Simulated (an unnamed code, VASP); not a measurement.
**AlNi: VASP beside the unnamed code**

The input INCAR:

```
SYSTEM = AlNi
  ALGO = Fast
  EDIFF = 1E-6
  ENCUT = 520
  GGA = PE
  ISIF = 2
  ISMEAR = 0
  LASPH = .TRUE.
  LCHARG = .TRUE.
  LELF = .TRUE.
  LREAL = .FALSE.
  LVHAR = .TRUE.
  LWAVE = .FALSE.
  NBANDS = 14
  NELM = 80
  PREC = Accurate
  SIGMA = 0.15
```

KPOINTS

```
k-points
0
G
  20 20 20
  0 0 0
```

Contents of POSCAR:

```
AlNi
1.0
    2.8930835280      0.0000000000      0.0000000000
    0.0000000000      2.8930835280      0.0000000000
    0.0000000000      0.0000000000      2.7484293516
Al Ni
1 1
Direct
    0.0000000000      0.0000000000      0.0000000000
    0.5000000000      0.5000000000      0.5000000000
```

Input for the unnamed code:

```yaml
crystal:
  lattice:
    - [2.893083528, 0.0, 0.0]
    - [0.0, 2.893083528, 0.0]
    - [0.0, 0.0, 2.7484293516]
  atoms:
    - { symbol: Al, position: [0.0, 0.0, 0.0] }
    - { symbol: Ni, position: [0.5, 0.5, 0.5] }
basis:
  ecutwfc: 420
kpoints:
  mp_grid: { grid: [20, 20, 20] }
hamiltonian:
  xc: pbe
scf:
  occupations: { method: gaussian, width: 0.15 }
output:
  forces: true
  stress: true
  eigenvalues: true
```

Change from the starting cell: strain +0.000 along x and y, -0.050 along z, atoms carried along.

Alike in both runs: task single point; functional PBE; k mesh 20 × 20 × 20; occupations gaussian, width 0.15 eV; no spin polarisation.

```csv
,VASP,unnamed code
version,VASP 6.6.1,unnamed code
potentials or method,"VASP PAW PBE potentials, release 64 (Al, Ni)","scalar-relativistic, plane waves, PAW"
plane-wave cutoff (eV),520,420
valence electrons in the cell,13,21
```

|  | VASP | unnamed code | unnamed code less VASP |
| --- | --- | --- | --- |
| gap on the k mesh at the Fermi level (eV) | none | none | - |
| pressure (GPa) | 9.2 | 9.3 | +0.08 |
| traceless stress, the component that is largest in VASP (GPa) | 3.45 | 3.39 | -0.058 |

A gap of «none» marks a metal or a gap that the smearing closes. VASP's potentials hold 13 valence electrons a cell and the unnamed code's 21, so a difference there can come from the potentials and not from the codes.

Cost of the runs:

|  | VASP | unnamed code |
| --- | --- | --- |
| wall time | not given | 4.5 s |
| run on | 1 core | 2 threads |
| processor | Intel Xeon 8259CL | Arm Neoverse V2 |
| launch command | `mpirun -np 1 vasp_std > vasp.out` | `dft run input.yaml --threads 2 --pin off --max-ram 5120MiB --backend cpu --events-out ev --progress --plain --runs-dir out` |

Each time is that of a single run on a shared host, so it is rough. A time includes anything else that the run computed. The unnamed code was a development build.
